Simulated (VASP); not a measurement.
Input of a VASP 6.6.1 run:

File INCAR:

```
ALGO     = Fast           # electronic algorithm
DIPOL    = 0.5 0.5 0.505
EDIFF    = 1E-6           # SCF threshold, eV
EDIFFG   = -0.03          # ionic threshold
ENCUT    = 520            # plane-wave cutoff, eV
GGA      = PS             # functional
IBRION   = 2              # ionic algorithm
IDIPOL   = 3            
ISIF     = 2              # what is computed and relaxed
ISMEAR   = 0              # smearing method
KPAR     = 4            
LASPH    = True           # aspherical terms in the spheres
LCHARG   = False          # write CHGCAR
LDIPOL   = True         
LREAL    = False          # projectors in reciprocal space
LWAVE    = False          # write WAVECAR
NELM     = 80             # most SCF steps
NSW      = 90             # ionic steps
PREC     = Accurate       # precision mode
SIGMA    = 0.1            # smearing width, eV
```

Contents of KPOINTS:

```
k-points
0
Gamma
  11 11 1
```

The input POSCAR:

```
BW4
1.0
    2.7317561330      0.0000000000      0.0000000000
   -0.9105853777      2.5755243816      0.0000000000
    0.0000000000      0.0000000000     25.6914086276
W B
4 1
Selective dynamics
Direct
    0.5000000000      0.5000000000      0.3308499010  F F F
    0.0000000000      0.0000000000      0.4176676218  F F F
    0.5000000000      0.5000000000      0.5045570433  T T T
    0.0000000000      0.0000000000      0.5882009056  T T T
    0.0000000000      0.0000000000      0.6839527593  T T T
```

Potentials or basis: VASP PAW PBE potentials, release 64 (W_sv, B).

Command:

```console
$ cat potpaw_PBE.64/W_sv/POTCAR potpaw_PBE.64/B/POTCAR > POTCAR
$ mpirun -np 4 vasp_std > vasp.out
```

(1) Predict the band gap on the k mesh.

(2) Predict the energy gained by relaxing.

Results:

(1) zero (an odd number of electrons rules out a gap without spin polarisation).

(2) 76.9 meV/atom.

Caveat: spin-orbit coupling is left out, which moves the levels of the heavy elements.

The PBEsol relaxation behind this (5 atoms in its input) took 15 min of wall time on 4 MPI ranks of virtual AMD Turin. The host was shared with other jobs, which can slow a run.
